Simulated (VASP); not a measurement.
MoS2: single point with PBE

MoS2:

```
CELL_PARAMETERS angstrom
1.58150 0.91308 6.12333
-1.58150 0.91308 6.12333
0.00000 -1.82616 6.12333
ATOMIC_POSITIONS crystal
Mo 0.00000 0.00000 0.00000
S 0.74840 0.74840 0.74840
S 0.58490 0.58490 0.58490
```

```json
{"Program": "VASP 6.6.1", "Task": "single point", "Functional": "PBE", "Potentials or basis": "VASP PAW PBE potentials, release 64 (Mo_sv, S)", "Cutoff": "520 eV", "k mesh": "6 × 6 × 6", "Occupations": "fermi-dirac, width 0.03 eV", "Spin": "no spin polarisation"}
```

* Pressure: 9.1 GPa
* Largest force: 1.281 eV/Å
* Band gap on the k mesh: 0.66 eV (least direct gap 1.63 eV)

Forces in eV/Å, atoms in the order of the input:
```
Mo   0.000  0.000 -0.003
S    0.000  0.000  1.281
S    0.000  0.000 -1.279
```

Stress tensor (GPa, compression positive):
```
 6.77  0.00  0.00
 0.00  6.77  0.00
 0.00  0.00 13.77
```

Levels at points of the mesh, in eV from the valence-band top:
```
           k point  band 10  band 11  band 12  band 13  band 14  band 15  band 16  band 17
(0.00, 0.00, 0.00)    -2.65    -2.65    -1.33    -1.16     1.91     1.91     2.42     2.42
(0.50, 0.00, 0.00)    -4.37    -2.41    -1.95    -1.62     1.40     1.89     3.43     3.55
(0.50, 0.50, 0.00)    -4.30    -2.95    -2.10    -1.47     1.35     1.99     2.98     3.94
(0.50, 0.50, 0.50)    -3.48    -2.63    -2.63     0.00     1.99     1.99     2.30     2.30
```

Run time: 65 s on 1 thread of Intel(R) Xeon(R) Platinum 8488C (Sapphire Rapids), with other jobs on the host, peak memory 0.31 GiB.

Caveat: the stress differs along the axes, from 7 to 14 GPa; forces of over 1 eV/Å act on the atoms, so gaps and moduli don't describe the material at rest. A hybrid or GW would open this gap; PBE tends to underestimate it.
